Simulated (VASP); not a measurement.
Input of a VASP 6.6.1 run:

File INCAR:

```
SYSTEM = Cs9Pb8Cl24
  ALGO = Normal
  EDIFF = 1E-7
  EDIFFG = -0.03
  ENCUT = 450
  GGA = PS
  GGA_COMPAT = .FALSE.
  IBRION = 2
  ISIF = 2
  ISMEAR = -1
  ISYM = -1
  KPAR = 1
  LASPH = .TRUE.
  LCHARG = .FALSE.
  LREAL = Auto
  LWAVE = .FALSE.
  NELECT = 360.0
  NELM = 120
  NELMIN = 4
  NSW = 100
  PREC = Accurate
  SIGMA = 0.05
```

File KPOINTS:

```
explicit points
1
Reciprocal
  0.25000000   0.25000000   0.25000000 1
```

POSCAR

```
Cs9Pb8Cl24
1.0
   11.2343380000      0.0000000000      0.0000000000
    0.0000000000     11.2343380000      0.0000000000
    0.0000000000      0.0000000000     11.2343380000
Cs Pb Cl
9 8 24
Direct
    0.0011840000      0.0006520000      0.0020850000
    0.9987800000      0.9983260000      0.5002220000
    0.9995190000      0.5002910000      0.9985510000
    0.9973390000      0.5012140000      0.5020510000
    0.4995320000      0.9994010000      0.0011750000
    0.5040510000      0.9990690000      0.4992270000
    0.5002770000      0.5007050000      0.9982090000
    0.4999070000      0.4988420000      0.4980730000
    0.2490560000      0.2504650000      0.4991070000
    0.2466980000      0.2470810000      0.2515290000
    0.2542780000      0.2546310000      0.7511330000
    0.2505540000      0.7492360000      0.2496070000
    0.2482560000      0.7514460000      0.7477830000
    0.7468330000      0.2519350000      0.2502940000
    0.7494810000      0.2488410000      0.7498080000
    0.7487580000      0.7503900000      0.2481240000
    0.7494620000      0.7479190000      0.7526800000
    0.2507500000      0.2508790000      0.0035720000
    0.2509510000      0.7516310000      0.0013540000
    0.2535920000      0.7502210000      0.4990170000
    0.7474250000      0.2500360000      0.0015460000
    0.7512610000      0.2518870000      0.4992160000
    0.7463570000      0.7490870000      0.9979920000
    0.7494090000      0.7489730000      0.4972450000
    0.0006400000      0.2503160000      0.2541370000
    0.9988160000      0.2494510000      0.7509280000
    0.9974750000      0.7506960000      0.2496270000
    0.0033520000      0.7520260000      0.7481000000
    0.4994680000      0.2500450000      0.2514310000
    0.4999960000      0.2503620000      0.7456170000
    0.4989190000      0.7476450000      0.2500590000
    0.5020350000      0.7515760000      0.7509370000
    0.2526340000      0.9965700000      0.2470210000
    0.2523190000      0.0001430000      0.7462060000
    0.2508320000      0.5035590000      0.2531180000
    0.2499290000      0.5003230000      0.7481630000
    0.7526550000      0.9991270000      0.2483870000
    0.7489890000      0.0001620000      0.7521660000
    0.7539520000      0.4984490000      0.2496320000
    0.7496840000      0.5013090000      0.7478770000
    0.2495620000      0.5008850000      0.4999180000
```

Potentials or basis: VASP PAW PBE potentials, release 64 (Cs_sv, Pb_d, Cl).

Launch:

```sh
$ cat potpaw_PBE.64/Cs_sv/POTCAR potpaw_PBE.64/Pb_d/POTCAR potpaw_PBE.64/Cl/POTCAR > POTCAR
$ mpirun -np 4 vasp_std > vasp.out
```

**Question.** What does it give for the energy gained by relaxing?

**Answer.** 145.9 meV/atom.

Final structure:
```
CELL_PARAMETERS angstrom
11.23434 0.00000 0.00000
0.00000 11.23434 0.00000
0.00000 0.00000 11.23434
ATOMIC_POSITIONS crystal
Cs 0.02229 0.02892 0.00168
Cs 0.94447 0.95670 0.49779
Cs 0.99367 0.53427 0.99634
Cs 0.96413 0.48757 0.50090
Cs 0.48260 0.02531 0.00124
Cs 0.55357 0.95844 0.49968
Cs 0.50535 0.53430 0.00070
Cs 0.53638 0.48582 0.50111
Cs 0.24865 0.10178 0.50000
Pb 0.25116 0.29620 0.24358
Pb 0.25152 0.29479 0.75700
Pb 0.25015 0.77518 0.24638
Pb 0.25026 0.77460 0.75216
Pb 0.74997 0.24490 0.25023
Pb 0.74965 0.24426 0.75123
Pb 0.74978 0.74393 0.24564
Pb 0.74995 0.74395 0.75357
Cl 0.25816 0.25646 0.99997
Cl 0.25047 0.79537 0.99923
Cl 0.25042 0.81106 0.49933
Cl 0.74184 0.22649 0.00068
Cl 0.75538 0.24454 0.50068
Cl 0.74947 0.74068 0.99972
Cl 0.74912 0.72439 0.49987
Cl 0.00472 0.24835 0.27043
Cl 0.00397 0.25453 0.73639
Cl 0.99967 0.75680 0.25491
Cl 0.00005 0.75291 0.74285
Cl 0.49747 0.25011 0.27796
Cl 0.49697 0.24503 0.72061
Cl 0.50017 0.75286 0.25463
Cl 0.50049 0.75426 0.74373
Cl 0.25196 0.02308 0.22313
Cl 0.24817 0.02268 0.77786
Cl 0.24663 0.52600 0.18160
Cl 0.25091 0.52592 0.81579
Cl 0.74765 0.99395 0.26324
Cl 0.75087 0.99337 0.73362
Cl 0.74998 0.49462 0.24352
Cl 0.74767 0.49383 0.75457
Cl 0.24920 0.38760 0.49937
```

Caveat: the cell carries a net charge on a neutralising background, which shifts energy and pressure.

Cost: the PBEsol relaxation behind this (41 atoms in its input) took 86 min of wall time on 4 MPI ranks of Intel Xeon Platinum 8375C (Ice Lake). The host was shared with other jobs, which can slow a run.
